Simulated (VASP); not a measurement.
Wanted: the native input for a VASP 6.6.1 run.

| Item | Value |
| --- | --- |
| Task | single point |
| Functional | BLYP |
| Potentials or basis | VASP PAW PBE potentials, release 64 (Pd) |
| Cutoff | 520 eV |
| k mesh | 9 × 9 × 13 |
| Occupations | fermi-dirac, width 0.1 eV |
| Spin | no spin polarisation |
| Dipole correction | no |
| Further INCAR settings | ALGO = Normal; EDIFF = 1e-06; NBANDS = 22 |

The structure of Pd lies in POSCAR:

```
Pd
1.0
    4.4787024953      0.0000000000      0.0000000000
   -2.2393512477      3.8786701369      0.0000000000
    0.0000000000      0.0000000000      2.6587555529
Pd
3
Direct
    0.0000000000      1.0000000000      1.0000000000
    0.3333333333      0.6666666667      0.5000000000
    0.6666666667      0.3333333333      0.5000000000
```

This isn't the form of Pd at room conditions, which is fcc.

These files were run (other wordings do the same):

INCAR

```
SYSTEM = Pd
PREC = Accurate
ENCUT = 520
EDIFF = 1E-6
ISMEAR = -1
SIGMA = 0.1
LREAL = .False.
LASPH = .True.
NELM = 100
ALGO = Normal
ISIF = 2
LWAVE = .False.
LCHARG = .False.
GGA = B5
ALDAX = 1.0
AGGAX = 1.0
AGGAC = 1.0
ALDAC = 0.0
NBANDS = 22
```

KPOINTS

```
regular mesh
0
Gamma
  9 9 13
  0 0 0
```

Potentials or basis: VASP PAW PBE potentials, release 64 (Pd).

Command:

```console
$ cat potpaw_PBE.64/Pd/POTCAR > POTCAR
$ mpirun -np 1 vasp_std > vasp.out
```

Results of the run:

* Pressure: 13.8 GPa
* Band gap on the k mesh: zero (bands 15 and 16 overlap by 0.87 eV)

Caveat: the cell stands under pressure; the PAW data sets were made with another functional, which shifts forces and pressure a little.

It took 2.2 min on 1 thread of Intel Xeon 8259CL, on a shared host, peak memory 0.21 GiB.
